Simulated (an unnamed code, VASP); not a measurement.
Sr4AgRu: VASP beside the unnamed code

```
CELL_PARAMETERS angstrom
5.48439 0.00000 0.00000
-2.74220 4.74962 0.00000
0.00000 0.00000 6.93453
ATOMIC_POSITIONS crystal
Sr 0.33333 0.66667 0.76179
Sr 0.33333 0.66667 0.23821
Sr 0.66667 0.33333 0.23821
Sr 0.66667 0.33333 0.76179
Ag 0.00000 0.00000 0.50000
Ru 0.00000 0.00000 0.00000
```

Alike in both runs: functional PBE; k mesh 6 × 6 × 4; occupations gaussian, width 0.1 eV; no spin polarisation.

The unnamed code relaxed the structure, and its values are those at the end. VASP's run is a single point on that final structure, the one shown.

|  | VASP | unnamed code |
| --- | --- | --- |
| version | VASP 6.6.1 | unnamed code |
| potentials or method | VASP PAW PBE potentials, release 64 (Sr_sv, Ag, Ru_pv) | scalar-relativistic, plane waves, PAW |
| plane-wave cutoff (eV) | 520 | 420 |
| valence electrons in the cell | 65 | 75 |

|  | VASP | unnamed code | unnamed code less VASP |
| --- | --- | --- | --- |
| gap on the k mesh at the Fermi level (eV) | none | none | - |
| pressure (GPa) | 0.1 | -0.1 | -0.12 |
| rms of the force components (eV/Å) | 0.003 | 0.004 | +0.0011 |

A gap of «none» marks a metal or a gap that the smearing closes. VASP's potentials hold 65 valence electrons a cell and the unnamed code's 75, so a difference there can come from the potentials and not from the codes.

How long it took:

- unnamed code: 24 s of wall time on 1 thread of an Intel Xeon 6975P-C (Granite Rapids), started by `dft run input.yaml --threads 1 --pin off --max-ram 2560MiB --backend cpu --events-out ev --progress --plain --runs-dir out`.

Each run was timed once on a shared host, so it is rough. The unnamed code's time covers its whole relaxation, of 4 steps. The unnamed code was a development build.
